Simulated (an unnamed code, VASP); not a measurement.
## Sr2AlO in VASP and in the unnamed code

```
CELL_PARAMETERS angstrom
4.80589 0.00000 0.00000
-2.40294 4.16202 0.00000
0.00000 0.00000 8.47843
ATOMIC_POSITIONS crystal
Sr 0.33333 0.66667 0.00000
Sr 0.66667 0.33333 0.00000
Sr 0.00000 0.00000 0.50000
Sr 0.00000 0.00000 0.00000
Al 0.33333 0.66667 0.50000
Al 0.66667 0.33333 0.50000
O 0.00000 0.00000 0.23789
O 0.00000 0.00000 0.76211
```

Alike in both runs: task relaxation of cell and atoms; functional PBE; k mesh 6 × 6 × 2; occupations gaussian, width 0.1 eV; no spin polarisation.

```csv
,VASP,unnamed code
version,VASP 6.6.1,unnamed code
potentials or method,"VASP PAW PBE potentials, release 64 (Sr_sv, Al, O)","scalar-relativistic, plane waves, PAW"
plane-wave cutoff (eV),600,420
valence electrons in the cell,58,58
```

The unnamed code gave:

| Property | Result |
| --- | --- |
| gap on the k mesh at the Fermi level, each at its own relaxed structure (eV) | none |
| relaxed volume (Å³/atom) | 41.60 |
| relaxed length of the cell vector where the two differ most in proportion (Å) | 6.583 |

Q: Which values does VASP return?

A: gap on the k mesh at the Fermi level, each at its own relaxed structure (eV): none; relaxed volume (Å³/atom): 38.10; relaxed length of the cell vector where the two differ most in proportion (Å): 6.270.

A gap of «none» marks a metal or a gap that the smearing closes. One of these differences is far larger than is usual between the two programs; its cause wasn't traced.

The k mesh is coarse, so the values compare programs but aren't converged. Noted on VASP's run: the volume moved by over 15 %.

Cost of the runs:

- unnamed code: 120 s of wall time on 1 thread of an Arm Neoverse V1, started by `dft run input.yaml --threads 1 --pin off --max-ram 2560MiB --backend cpu --events-out ev --progress --plain --runs-dir out`.

Each run was timed once on a shared host, so it is rough. The unnamed code's time covers its whole relaxation, of 14 steps. The unnamed code was a development build. These times show the scale of the cost.
